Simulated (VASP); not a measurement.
# InSe (r.aso) in VASP: single point with PBEsol

Aim: the single point of InSe (r.aso) with PBEsol.

All numbers are computed with VASP 6.6.1; they aren't measurements. Logs are shortened: lines on timing, memory, paths and dates and some standing lists are left out, and cuts for length are marked.

### Step 1. The cell of the first run

The cell holds a slab with vacuum, 4 atoms: a = 3.892 Å, b = 3.892 Å, c = 28.760 Å, α = 90.00°, β = 90.00°, γ = 120.00°.

### Step 2. Single point, PBEsol, non-collinear spin, zero start, spin-orbit coupling

Contents of INCAR:

```
SYSTEM = InSe
PREC = Accurate
ENCUT = 520
EDIFF = 1E-7
ISMEAR = 0
SIGMA = 0.04
LREAL = .FALSE.
LASPH = .TRUE.
NELM = 150
ALGO = Normal
ISIF = 2
LWAVE = .FALSE.
LCHARG = .FALSE.
LNONCOLLINEAR = .TRUE.
MAGMOM = 0 0 0 0 0 0 0 0 0 0 0 0
LORBIT = 11
LSORBIT = .TRUE.
GGA_COMPAT = .FALSE.
LORBMOM = .TRUE.
LDIPOL = .TRUE.
IDIPOL = 3
DIPOL = 0.5 0.5 0.362
GGA = PS
NBANDS = 52
```

Contents of KPOINTS:

```
regular mesh
0
G
  12 12 1
  0 0 0
```

Contents of POSCAR:

```
InSe
1.0
    3.8924619657      0.0000000000      0.0000000000
   -1.9462309829      3.3709709455      0.0000000000
    0.0000000000      0.0000000000     28.7600000000
Se In
2 2
Direct
    0.6666666667      0.3333333333      0.2678302487
    0.6666666667      0.3333333333      0.4563511750
    0.3333333333      0.6666666667      0.3142505151
    0.3333333333      0.6666666667      0.4100597258
```

Potentials or basis: VASP PAW PBE potentials, release 64 (Se, In_d).

Command:

```console
$ cat potpaw_PBE.64/Se/POTCAR potpaw_PBE.64/In_d/POTCAR > POTCAR
$ mpirun -np 1 vasp_ncl > vasp.out
```

OUTCAR:

```text
SYSTEM = InSe
   PREC = Accurate
   ENCUT = 520
   EDIFF = 1E-7
   ISMEAR = 0
   LREAL = .FALSE.
   LASPH = .TRUE.
   NELM = 150
   ISIF = 2
   LNONCOLLINEAR = .TRUE.
   LORBIT = 11
   LSORBIT = .TRUE.
   GGA = PS

 ion  position               nearest neighbor table
   1  0.667  0.333  0.268-   3 2.61   3 2.61   3 2.61
   2  0.667  0.333  0.456-   4 2.61   4 2.61   4 2.61
   3  0.333  0.667  0.314-   1 2.61   1 2.61   1 2.61   4 2.76
   4  0.333  0.667  0.410-   2 2.61   2 2.61   2 2.61   3 2.76

  LATTYP: Found a hexagonal cell.
 ALAT       =     3.8924619657
 C/A-ratio  =     7.3886399542

  Lattice vectors:

 A1 = (   3.8924619657,   0.0000000000,   0.0000000000)
 A2 = (  -1.9462309829,   3.3709709455,   0.0000000000)
 A3 = (   0.0000000000,   0.0000000000,  28.7600000000)

Analysis of symmetry for initial positions (statically):
=====================================================================
 Subroutine PRICEL returns:
 Original cell was already a primitive cell.

 Routine SETGRP: Setting up the symmetry group for a
 hexagonal supercell.

 Subroutine GETGRP returns: Found  6 space group operations
 (whereof  6 operations were pure point group operations)
 out of a pool of 24 trial point group operations.

The static configuration has the point symmetry C_3v.

Analysis of symmetry for dynamics (positions and initial velocities):
=====================================================================
 Subroutine PRICEL returns:
 Original cell was already a primitive cell.

 Routine SETGRP: Setting up the symmetry group for a
 hexagonal supercell.

 Subroutine GETGRP returns: Found  6 space group operations
 (whereof  6 operations were pure point group operations)
 out of a pool of 24 trial point group operations.

The dynamic configuration has the point symmetry C_3v.

Analysis of structural, dynamic, and magnetic symmetry:
=====================================================================
 Subroutine PRICEL returns:
 Original cell was already a primitive cell.

 Routine SETGRP: Setting up the symmetry group for a
 hexagonal supercell.

 Subroutine GETGRP returns: Found  6 space group operations
 (whereof  6 operations were pure point group operations)
 out of a pool of 24 trial point group operations.

The overall configuration has the point symmetry C_3v.

 Subroutine INISYM returns: Found  6 space group operations
 (whereof  6 operations are pure point group operations),
 and found     1 'primitive' translations

----------------------------------------------------------------------------------------

                                     Primitive cell

  volume of cell :     377.3708

  direct lattice vectors                    reciprocal lattice vectors
     3.892461966  0.000000000  0.000000000     0.256906813  0.148325218  0.000000000
    -1.946230983  3.370970945  0.000000000     0.000000000  0.296650436  0.000000000
     0.000000000  0.000000000 28.760000000     0.000000000  0.000000000  0.034770515

  length of vectors
     3.892461966  3.892461966 28.760000000     0.296650436  0.296650436  0.034770515

  position of ions in fractional coordinates (direct lattice)
     0.666666667  0.333333333  0.267830249
     0.666666667  0.333333333  0.456351175
     0.333333333  0.666666667  0.314250515
     0.333333333  0.666666667  0.410059726

  ion indices of the primitive-cell ions
   primitive index   ion index
                 1           1
                 2           2
                 3           3
                 4           4

----------------------------------------------------------------------------------------

 KPOINTS: regular mesh

Automatic generation of k-mesh.
 Grid dimensions read from file:
 generate k-points for:   12   12    1

 Generating k-lattice:
[... 110 lines left out ...]
  free energy    TOTEN  =       -15.62602194 eV

  energy without entropy =      -15.62602194  energy(sigma->0) =      -15.62602194

 E-fermi :  -2.9721     XC(G=0):  -3.0787

 val. band max:       -3.1771457198   @ k =   0.0000   0.0000   0.0000
 cond. band min:      -1.2238867898   @ k =   0.0000   0.0000   0.0000
 fundamental gap:      1.9532589300
 Fermi energy:        -2.9720753424

 k-point     1 :       0.0000    0.0000    0.0000
  band No.  band energies     occupation
      1     -17.4114      1.00000
      2     -17.4114      1.00000
      3     -17.3491      1.00000
      4     -17.3491      1.00000
      5     -17.3312      1.00000
      6     -17.3312      1.00000
[... 1261 lines left out ...]
     49       3.1393      0.00000
     50       3.2007      0.00000

 [... further k-points ...]

 [bands above 50 left out]

------------------------ aborting loop because EDIFF is reached ----------------------------------------

 vacuum level on the upper side and lower side of the slab       (xc-potential included)        -0.059        -0.051

  FORCE on cell =-STRESS in cart. coord.  units (eV):
  Direction    XX          YY          ZZ          XY          YZ          ZX
  --------------------------------------------------------------------------------------
  -------------------------------------------------------------------------------------
  Total        1.8193295      1.8193295      0.3469939     -0.0000000      0.0000000      0.0000000
  in kB        7.7242029      7.7242029      1.4732082     -0.0000000      0.0000000      0.0000000
  external PRESSURE =       5.6405380 kB  Pullay stress =       0.0000000 kB

 VOLUME and BASIS-vectors are now :
 -----------------------------------------------------------------------------
  energy-cutoff  :      520.00
  volume of cell :      377.37
      direct lattice vectors                 reciprocal lattice vectors
     3.892461966  0.000000000  0.000000000     0.256906813  0.148325218  0.000000000
    -1.946230983  3.370970945  0.000000000     0.000000000  0.296650436  0.000000000
     0.000000000  0.000000000 28.760000000     0.000000000  0.000000000  0.034770515

 POSITION                                       TOTAL-FORCE (eV/Angst)
 -----------------------------------------------------------------------------------
      1.94623      1.12366      7.70280         0.000000      0.000000     -0.064271
      1.94623      1.12366     13.12466        -0.000000      0.000000      0.092568
     -0.00000      2.24731      9.03784         0.000000     -0.000000      0.004938
     -0.00000      2.24731     11.79332         0.000000     -0.000000     -0.033235
 -----------------------------------------------------------------------------------
    total drift:                               -0.000000      0.000000      0.000029

  FREE ENERGIE OF THE ION-ELECTRON SYSTEM (eV)
  ---------------------------------------------------
  free  energy   TOTEN  =       -15.6260219359 eV

  energy  without entropy=      -15.6260219359  energy(sigma->0) =      -15.62602194

 vacuum level on the upper side and lower side of the slab         2.757         2.765

 orbital moment (x)

 # of ion     p       d       tot
 ----------------------------------------
  1        -0.000  -0.000  -0.000
  2         0.000   0.000   0.000
  3         0.000   0.000   0.000
  4         0.000   0.000   0.000
 ----------------------------------------
           -0.000   0.000  -0.000

 orbital moment (y)

 # of ion     p       d       tot
 ----------------------------------------
  1         0.000   0.000   0.000
  2        -0.000  -0.000  -0.000
  3        -0.000  -0.000  -0.000
  4         0.000   0.000   0.000
 ----------------------------------------
           -0.000   0.000  -0.000

 orbital moment (z)

 # of ion     p       d       tot
 ----------------------------------------
  1         0.000   0.000   0.000
  2         0.000   0.000   0.000
  3         0.000  -0.000  -0.000
  4         0.000   0.000   0.000
 ----------------------------------------
            0.000  -0.000  -0.000

 Spin-Orbit-Coupling matrix elements

 Ion:    1  E_soc:     -0.0411914
 l=   1
     0.0000000    -0.0068906    -0.0068199
    -0.0068906     0.0000000    -0.0068906
    -0.0068199    -0.0068906     0.0000000
 l=   2
     0.0000000     0.0000000     0.0000000     0.0000000    -0.0000019
     0.0000000     0.0000000     0.0000016     0.0000041     0.0000000
     0.0000000     0.0000016     0.0000000     0.0000016     0.0000000
     0.0000000     0.0000041     0.0000016     0.0000000     0.0000000
    -0.0000019     0.0000000     0.0000000     0.0000000     0.0000000
 l=   3
     0.0000000     0.0000000     0.0000000     0.0000000     0.0000000     0.0000000     0.0000000
     0.0000000     0.0000000     0.0000000     0.0000000     0.0000000     0.0000000     0.0000000
     0.0000000     0.0000000     0.0000000     0.0000000     0.0000000     0.0000000     0.0000000
     0.0000000     0.0000000     0.0000000     0.0000000     0.0000000     0.0000000     0.0000000
[... 49 lines left out ...]
 l=   2
     0.0000000    -0.0012820     0.0000000    -0.0012820    -0.0051774
    -0.0012820     0.0000000    -0.0039381    -0.0012507    -0.0012820
     0.0000000    -0.0039381     0.0000000    -0.0039381     0.0000000
    -0.0012820    -0.0012507    -0.0039381     0.0000000    -0.0012820
    -0.0051774    -0.0012820     0.0000000    -0.0012820     0.0000000
 l=   3
     0.0000000     0.0000000     0.0000000     0.0000000     0.0000000     0.0000000     0.0000000
     0.0000000     0.0000000     0.0000000     0.0000000     0.0000000     0.0000000     0.0000000
     0.0000000     0.0000000     0.0000000     0.0000000     0.0000000     0.0000000     0.0000000
     0.0000000     0.0000000     0.0000000     0.0000000     0.0000000     0.0000000     0.0000000
     0.0000000     0.0000000     0.0000000     0.0000000     0.0000000     0.0000000     0.0000000
     0.0000000     0.0000000     0.0000000     0.0000000     0.0000000     0.0000000     0.0000000
     0.0000000     0.0000000     0.0000000     0.0000000     0.0000000     0.0000000     0.0000000

 total charge

# of ion       s       p       d       tot
------------------------------------------
    1        1.474   2.341   0.025   3.841
    2        1.474   2.343   0.025   3.842
    3        0.855   0.712   9.891  11.457
    4        0.855   0.713   9.891  11.459
--------------------------------------------------
tot          4.659   6.109  19.831  30.599

 magnetization (x)

# of ion       s       p       d       tot
------------------------------------------
    1       -0.000  -0.000   0.000  -0.000
    2        0.000   0.000   0.000   0.000
    3       -0.000   0.000   0.000  -0.000
    4        0.000   0.000   0.000   0.000
--------------------------------------------------
tot         -0.000  -0.000   0.000  -0.000

 magnetization (y)

# of ion       s       p       d       tot
------------------------------------------
    1        0.000   0.000   0.000   0.000
    2        0.000   0.000   0.000   0.000
    3        0.000   0.000   0.000   0.000
    4        0.000   0.000   0.000   0.000
--------------------------------------------------
tot          0.000   0.000   0.000   0.000

 magnetization (z)

# of ion       s       p       d       tot
------------------------------------------
    1       -0.000   0.000  -0.000  -0.000
    2        0.000   0.000  -0.000   0.000
    3        0.000  -0.000   0.000  -0.000
    4        0.000  -0.000   0.000   0.000
--------------------------------------------------
tot          0.000  -0.000  -0.000   0.000
```

It took 32 min on 1 thread of Intel Xeon 6975P-C (Granite Rapids), shared host; peak memory 1.7 GiB.

What came out:

```yaml
Free_energy: -15.6260 eV
Largest_force: 0.093 eV/Å
Net_moment: 0.00 μB per cell
Valence_electrons_inside_the_program's_atomic_spheres: Se 3.84; In 11.46
```

Forces in eV/Å, atoms in the order of the input:
```
Se   0.000  0.000 -0.064
Se   0.000  0.000  0.093
In   0.000  0.000  0.005
In   0.000  0.000 -0.033
```

Moments on the atoms (μB; x, y, z):
```
Se  0.00 0.00 0.00
Se  0.00 0.00 0.00
In  0.00 0.00 0.00
In  0.00 0.00 0.00
```

Caveat: the PAW data sets were made with another functional, which shifts forces and pressure a little.
